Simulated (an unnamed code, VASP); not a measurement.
**One calculation of Pd, two programs**

```
Pd
1.0
    -1.58450    1.58450    1.58450
     1.58450   -1.58450    1.58450
     1.58450    1.58450   -1.58450
Pd
1
Direct
  0.00000 0.00000 0.00000
```

Alike in both runs: task single point; functional RPBE; k mesh 23 × 23 × 23; occupations fermi-dirac, width 0.05 eV; collinear spin.

|  | VASP | unnamed code |
| --- | --- | --- |
| version | VASP 6.6.1 | unnamed code |
| potentials or method | VASP PAW PBE potentials, release 64 (Pd) | plane waves (420 eV) with PAW, scalar-relativistic |
| plane-wave cutoff (eV) | 520 | 420 |
| valence electrons in the cell | 10 | 18 |

```csv
,VASP,unnamed code,unnamed code less VASP
net moment per atom (μB),0.00,0.00,0.000
```

VASP's potentials were made for PBE, not for RPBE. VASP's potentials hold 10 valence electrons a cell and the unnamed code's 18, so a difference there can come from the potentials and not from the codes. The unnamed code's warnings: seeded moment not kept.
